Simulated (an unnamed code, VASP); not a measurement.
# One calculation of Mo, two programs

The input INCAR:

```
SYSTEM = Mo
ALGO = Normal
EDIFF = 1E-6
ENCUT = 500
GGA = PE
GGA_COMPAT = .FALSE.
ISIF = 2
ISMEAR = -1
LASPH = .TRUE.
LCHARG = .FALSE.
LREAL = .FALSE.
LWAVE = .FALSE.
NBANDS = 13
NELM = 120
PREC = Accurate
SIGMA = 0.03
```

The input KPOINTS:

```
k-points
0
G
  16 16 16
  0 0 0
```

POSCAR

```
Mo
1.0
   -1.5800313575      1.5800313575      1.5800313575
    1.5800313575     -1.5800313575      1.5800313575
    1.5800313575      1.5800313575     -1.5800313575
Mo
1
Direct
    0.0000000000      0.0000000000      0.0000000000
```

Input for the unnamed code:

```yaml
crystal:
  lattice:
    - [-1.5800313575, 1.5800313575, 1.5800313575]
    - [1.5800313575, -1.5800313575, 1.5800313575]
    - [1.5800313575, 1.5800313575, -1.5800313575]
  atoms:
    - { symbol: Mo, position: [0.0, 0.0, 0.0] }
kpoints:
  mp_grid: { grid: [16, 16, 16] }
  band_path:
    path:
      - [0.0, 0.0, 0.0]
      - [0.5, -0.5, 0.5]
      - [0.0, 0.0, 0.5]
      - [0.0, 0.0, 0.0]
      - [0.25, 0.25, 0.25]
      - [0.5, -0.5, 0.5]
      - [0.25, 0.25, 0.25]
      - [0.0, 0.0, 0.5]
    npoints: 5
scf:
  occupations: { method: fermi_dirac, width: 0.03 }
hamiltonian:
  xc: pbe
  pseudopotentials:
    kind: all_electron
    lapw: { basis_error: 0.0005 }
    relativity: none
output:
  forces: true
  stress: true
  eigenvalues: true
```

Alike in both runs: task single point; functional PBE; k mesh 16 × 16 × 16; occupations fermi-dirac, width 0.03 eV; no spin polarisation.

|  | VASP | unnamed code |
| --- | --- | --- |
| version | VASP 6.6.1 | unnamed code |
| potentials or method | VASP PAW PBE potentials, release 64 (Mo_sv), cutoff 500 eV | all-electron LAPW, non-relativistic |

```tsv
	VASP	unnamed code	unnamed code less VASP
gap on the k mesh at the Fermi level (eV)	none	none	-
pressure (GPa)	0.5	3.4	+2.89
```

A gap of «none» marks a metal or a gap that the smearing closes. The unnamed code ran all-electron here, and VASP with PAW potentials.

Run times:

|  | unnamed code | VASP |
| --- | --- | --- |
| wall time | 15 s | not given |
| run on | 1 thread | 1 core |
| processor | Arm Neoverse V2 | Intel Xeon 6975P-C (Granite Rapids) |
| launch command | `dft run input.yaml --threads 1 --pin off --max-ram 2048MiB --backend cpu --events-out ev --progress --plain --runs-dir out` | `mpirun -np 1 vasp_std > vasp.out` |

Each run was timed once on a shared host, so it is rough. A time includes anything else that the run computed. The unnamed code was a development build. These times show the scale of the cost.
